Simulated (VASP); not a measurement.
Set up this calculation in VASP 6.6.1, as the native input.

```yaml
Task: single point
Functional: PBE
Potentials_or_basis: VASP PAW PBE potentials, release 64 (I)
Cutoff: 520 eV
k_mesh: 37 × 37 × 37
Occupations: fermi-dirac, width 0.0612256 eV
Spin: no spin polarisation
Dipole_correction: no
Further_INCAR_settings: ALGO = Normal; EDIFF = 1e-07; NBANDS = 10
```

The structure of I lies in POSCAR:

```
I
1.0
   -2.0797289927      2.0797289927      2.0797289927
    2.0797289927     -2.0797289927      2.0797289927
    2.0797289927      2.0797289927     -2.0797289927
I
1
Direct
    0.0000000000      0.0000000000      0.0000000000
```

The input as run:

INCAR

```
  PREC = Accurate
  ENCUT = 520
  EDIFF = 1E-7
  ISMEAR = -1
  SIGMA = 0.06122561905347299
  LREAL = False
  LASPH = True
  NELM = 100
  ALGO = Normal
  ISIF = 2
  LWAVE = False
  LCHARG = False
  GGA = PE
  NBANDS = 10
```

KPOINTS

```
regular mesh
0
Gamma
  37 37 37
```

Potentials or basis: VASP PAW PBE potentials, release 64 (I).

Launch:

```bash
$ cat potpaw_PBE.64/I/POTCAR > POTCAR
$ mpirun -np 1 vasp_std > vasp.out
```

It gave:

The pressure is 0.0 GPa and the band gap on the k mesh is zero (an odd number of electrons rules out a gap without spin polarisation).

Caveat: spin-orbit coupling is left out, which moves the levels of the heavy elements; an odd number of electrons without spin polarisation forces a metal; a magnetic or distorted state may lie lower.

Run time: 3 min on 1 thread of AMD EPYC 9R45 96-Core Processor (Zen 5), on a shared host, peak memory 0.49 GiB.
